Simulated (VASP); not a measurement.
Set up this calculation in VASP 6.6.1, as the native input.

- Task: single point
- Functional: LDA
- Potentials or basis: VASP PAW LDA potentials, release 64 (C_h)
- Cutoff: 1300 eV
- k mesh: 8 × 8 × 8
- Occupations: gaussian, width 0.05 eV
- Spin: no spin polarisation
- Dipole correction: no
- Further INCAR settings: ALGO = Normal; EDIFF = 1e-06; NBANDS = 26

The structure of C lies in POSCAR:

```
C
1.0
   -2.3380863495      2.3380863495      2.4827102475
    2.3380863495     -2.3380863495      2.4827102475
    2.3380863495      2.3380863495     -2.4827102475
C
8
Direct
    0.3254710859      0.0000000000      0.0000000000
    0.6745289141      0.6745289141      0.6745289141
    0.0000000000      0.3254710859      0.0000000000
    0.0000000000      0.0000000000      0.3254710859
    0.0000000000      0.6745289141      0.0000000000
    0.3254710859      0.3254710859      0.3254710859
    0.6745289141      0.0000000000      0.0000000000
    0.0000000000      0.0000000000      0.6745289141
```

This cell differs from its parent crystal: strain -0.030 along x and y, +0.030 along z.

One way to write it, as run:

INCAR

```
SYSTEM = C
PREC = Accurate
ENCUT = 1300
EDIFF = 1E-6
ISMEAR = 0
SIGMA = 0.05
LREAL = .FALSE.
LASPH = .TRUE.
NELM = 120
ALGO = Normal
ISIF = 2
LWAVE = .FALSE.
LCHARG = .TRUE.
GGA = CA
LELF = .TRUE.
LVHAR = .TRUE.
NBANDS = 26
GGA_COMPAT = .FALSE.
```

KPOINTS

```
regular mesh
0
G
  8 8 8
  0 0 0
```

Potentials or basis: VASP PAW LDA potentials, release 64 (C_h).

Run with:

```bash
$ cat potpaw_LDA.64/C_h/POTCAR > POTCAR
$ mpirun -np 1 vasp_std > vasp.out
```

Results of the run:

| Property | Result |
| --- | --- |
| Pressure | 13.3 GPa |
| Largest force | 1.314 eV/Å |
| Band gap on the k mesh | 1.99 eV (least direct gap 2.30 eV) |

Caveat: the cell differs from its parent crystal (strain -0.030 along x and y, +0.030 along z); the stress differs along the axes, from -11 to 25 GPa; forces of over 1 eV/Å act on the atoms, so gaps and moduli don't describe the material at rest.

It took 6.5 min on 1 thread of AMD EPYC 7R43 64-Core Processor (Zen 3) (shared host), peak memory 0.36 GiB.
